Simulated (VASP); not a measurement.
# Rh (Pm-3m) in VASP: further runs, part 2 of 2

VASP 6.6.1. Earlier steps stand in the parts before.

### Step 3. Electric field gradients, PBEsol

Contents of INCAR:

```
ALGO = Normal
EDIFF = 1E-8
ENCUT = 400
GGA = PS
GGA_COMPAT = False
ISIF = 2
ISMEAR = -1
LASPH = True
LCHARG = False
LEFG = True
LREAL = False
LWAVE = False
NBANDS = 14
NELM = 120
PREC = Accurate
SIGMA = 0.08
```

Contents of KPOINTS:

```
k-points
0
Gamma
  14 14 14
```

Contents of POSCAR:

```
Rh
1.0
    2.5361034544      0.0000000000      0.0000000000
    0.0000000000      2.5361034544      0.0000000000
    0.0000000000      0.0000000000      2.5361034544
Rh
1
Direct
    0.0000000000      0.0000000000      0.0000000000
```

Potentials or basis: VASP PAW PBE potentials, release 64 (Rh_pv).

Run with:

```
cat potpaw_PBE.64/Rh_pv/POTCAR > POTCAR
mpirun -np 1 vasp_std > vasp.out
```

OUTCAR:

```text
EDIFF = 1E-8
   ENCUT = 400
   GGA = PS
   ISIF = 2
   ISMEAR = -1
   LASPH = True
   LREAL = False
   NELM = 120
   PREC = Accurate

 ion  position               nearest neighbor table
   1  0.000  0.000  0.000-

  LATTYP: Found a simple cubic cell.
 ALAT       =     2.5361034544

  Lattice vectors:

 A1 = (   2.5361034544,   0.0000000000,   0.0000000000)
 A2 = (   0.0000000000,   2.5361034544,   0.0000000000)
 A3 = (   0.0000000000,   0.0000000000,   2.5361034544)

Analysis of symmetry for initial positions (statically):
=====================================================================
 Subroutine PRICEL returns:
 Original cell was already a primitive cell.

 Routine SETGRP: Setting up the symmetry group for a
 simple cubic supercell.

 Subroutine GETGRP returns: Found 48 space group operations
 (whereof 48 operations were pure point group operations)
 out of a pool of 48 trial point group operations.

The static configuration has the point symmetry O_h .

Analysis of symmetry for dynamics (positions and initial velocities):
=====================================================================
 Subroutine PRICEL returns:
 Original cell was already a primitive cell.

 Routine SETGRP: Setting up the symmetry group for a
 simple cubic supercell.

 Subroutine GETGRP returns: Found 48 space group operations
 (whereof 48 operations were pure point group operations)
 out of a pool of 48 trial point group operations.

The dynamic configuration has the point symmetry O_h .

 Subroutine INISYM returns: Found 48 space group operations
 (whereof 48 operations are pure point group operations),
 and found     1 'primitive' translations

----------------------------------------------------------------------------------------

                                     Primitive cell

  volume of cell :      16.3118

  direct lattice vectors                    reciprocal lattice vectors
     2.536103454  0.000000000  0.000000000     0.394305681  0.000000000  0.000000000
     0.000000000  2.536103454  0.000000000     0.000000000  0.394305681  0.000000000
     0.000000000  0.000000000  2.536103454     0.000000000  0.000000000  0.394305681

  length of vectors
     2.536103454  2.536103454  2.536103454     0.394305681  0.394305681  0.394305681

  position of ions in fractional coordinates (direct lattice)
     0.000000000  0.000000000  0.000000000

  ion indices of the primitive-cell ions
   primitive index   ion index
                 1           1

----------------------------------------------------------------------------------------

 KPOINTS: k-points

Automatic generation of k-mesh.
 Grid dimensions read from file:
 generate k-points for:   14   14   14

 Generating k-lattice:
[... 71 lines left out ...]
   TEBEG  =    0.0;   TEEND  =   0.0 temperature during run
   PSTRESS=    0.0 pullay stress
   NELECT =      15.0000    total number of electrons
   NUPDOWN=      -1.0000    fix difference up-down
   EMIN   =  10.00;   EMAX   =-10.00  energy-range for DOS
   EFERMI =   0.00;   METHOD = LEGACY
   ISMEAR =    -1;   SIGMA  =   0.08  broadening in eV -4-tet -1-fermi 0-gaus
   EFERMI_NEDOS =   21; number of points for ismear=-14 and -15
   IALGO  =     38    algorithm
   IMIX   =      4    mixing-type and parameters
     AMIX     =   0.40;   BMIX     =  1.00
     AMIX_MAG =   1.60;   BMIX_MAG =  1.00
  volume/ion in A,a.u.               =      16.31       110.08
  Fermi-wavevector in a.u.,A,eV,Ry     =   1.591982  3.008411 34.482717  2.534408
  Thomas-Fermi vector in A             =   2.690438
   LORBIT       =      0    0 simple, 1 ext, 2 COOP (PROOUT), +10 PAW based schemes
   GGA     = PS    functional components
   LHFCALC =     F    Hartree Fock is set to
   AEXX    =    0.0000 exact exchange contribution
   IVDW    =     0    specifies the selected vdW correction
   LEPSILON=     F    determine dielectric tensor
   LRPA    =     F    only Hartree local field effects (RPA)
 non-spin polarized calculation
  energy-cutoff  :      400.00
  volume of cell :       16.31
 maximum number of plane-waves:       308
 NGX is ok and might be reduce to    18
   NGX =  9   NGY =  9   NGZ =  9

 number of electron      14.9999994 magnetization

 Free energy of the ion-electron system (eV)
  ---------------------------------------------------
  ext. energy  EPLUGINS =         0.00000000
  ---------------------------------------------------
  free energy    TOTEN  =        -7.25436806 eV

  energy without entropy =       -7.21916868  energy(sigma->0) =       -7.23676837

 E-fermi :   9.0300     XC(G=0): -12.9999

 val. band max:        9.0138987573   @ k =   0.2857   0.2143   0.0714
 cond. band min:       9.0351972351   @ k =   0.3571   0.3571   0.1429
 fundamental gap:      0.0212984778
 Fermi energy:         9.0300072671

 k-point     1 :       0.0000    0.0000    0.0000
  band No.  band energies     occupation
      1     -36.9337      2.00000
      2     -36.9337      2.00000
      3     -36.9337      2.00000
      4       2.2115      2.00000
      5       3.9342      2.00000
      6       3.9342      2.00000
      7       9.7896      0.00015
      8       9.7896      0.00015
      9       9.7896      0.00015
     10      25.7413      0.00000
     11      25.7413      0.00000
     12      25.7413      0.00000
     13      30.0739      0.00000
     14      33.0815      0.00000
[... 377 lines left out ...]
      1     -37.4749      2.00000
      2     -37.1542      2.00000
      3     -36.8615      2.00000
      4       4.6293      2.00000
      5       5.3148      2.00000
      6       6.5637      2.00000
      7       8.1707      1.99996
      8       9.1299      0.44606
      9       9.4515      0.01024
     10      17.7729      0.00000
     11      24.2076      0.00000
     12      28.4511      0.00000
     13      30.0953      0.00000
     14      32.0325      0.00000

 [... further k-points ...]

------------------------ aborting loop because EDIFF is reached ----------------------------------------

  FORCE on cell =-STRESS in cart. coord.  units (eV):
  Direction    XX          YY          ZZ          XY          YZ          ZX
  --------------------------------------------------------------------------------------
  -------------------------------------------------------------------------------------
  Total       -0.9511734     -0.9511734     -0.9511734      0.0000000      0.0000000     -0.0000000
  in kB      -93.4263549    -93.4263549    -93.4263549      0.0000000      0.0000000     -0.0000000
  external PRESSURE =     -93.4263549 kB  Pullay stress =       0.0000000 kB

 VOLUME and BASIS-vectors are now :
 -----------------------------------------------------------------------------
  energy-cutoff  :      400.00
  volume of cell :       16.31
      direct lattice vectors                 reciprocal lattice vectors
     2.536103454  0.000000000  0.000000000     0.394305681  0.000000000  0.000000000
     0.000000000  2.536103454  0.000000000     0.000000000  0.394305681  0.000000000
     0.000000000  0.000000000  2.536103454     0.000000000  0.000000000  0.394305681

 POSITION                                       TOTAL-FORCE (eV/Angst)
 -----------------------------------------------------------------------------------
      0.00000      0.00000      0.00000         0.000000      0.000000      0.000000
 -----------------------------------------------------------------------------------
    total drift:                                0.000000      0.000000      0.000000

  FREE ENERGIE OF THE ION-ELECTRON SYSTEM (eV)
  ---------------------------------------------------
  free  energy   TOTEN  =        -7.2543680583 eV

  energy  without entropy=       -7.2191686815  energy(sigma->0) =       -7.23676837

 Electric field gradients (V/A^2)
---------------------------------------------------------------------
 ion       V_xx      V_yy      V_zz      V_xy      V_xz      V_yz
---------------------------------------------------------------------
   1       0.000     0.000     0.000    -0.000     0.000    -0.000
---------------------------------------------------------------------

 Electric field gradients after diagonalization (V/A^2)
 (convention: |V_zz| > |V_xx| > |V_yy|)
----------------------------------------------------------------------
 ion       V_xx      V_yy      V_zz     asymmetry (V_yy - V_xx)/ V_zz
----------------------------------------------------------------------
   1       0.000     0.000     0.000      -0.159
----------------------------------------------------------------------

           NMR quadrupolar parameters

 Cq : quadrupolar parameter    Cq=e*Q*V_zz/h
 eta: asymmetry parameters     (V_yy - V_xx)/ V_zz
 Q  : nuclear electric quadrupole moment in mb (millibarn)
----------------------------------------------------------------------
 ion       Cq(MHz)       eta       Q (mb)
----------------------------------------------------------------------
   1       0.000      -0.159       1.000
----------------------------------------------------------------------
```

stdout:

```text
POSCAR found type information on POSCAR Rh
 POSCAR found :  1 types and       1 ions
 scaLAPACK will be used
 -----------------------------------------------------------------------------
|                                                                             |
|                                                                             |
|     You enforced a specific xc type in the INCAR file but a different       |
|     I HOPE YOU KNOW WHAT YOU ARE DOING!                                     |
|                                                                             |
 -----------------------------------------------------------------------------

 LDA part: xc-table for (Slater+PW92), standard interpolation
 POSCAR, INCAR and KPOINTS ok, starting setup
 FFT: planning ... GRIDC
 FFT: planning ... GRID_SOFT
 FFT: planning ... GRID
 WAVECAR not read
 entering main loop
ion   1
```

It took 15 s on 1 thread of Intel Xeon 8481C, shared host; peak memory 0.13 GiB.

Results:

| Quantity | Value |
| --- | --- |
| Free energy | -7.2544 eV |
| Pressure | -9.3 GPa |
| Band gap on the k mesh | zero (an odd number of electrons rules out a gap without spin polarisation) |
| Largest electric field gradient by atom | under 0.05 V/Å² on every atom |

Caveat: the cell stands under tension; the PAW data sets were made with another functional, which shifts forces and pressure a little.

The gap in the log of VASP goes by the Fermi energy; the results here count the filled bands.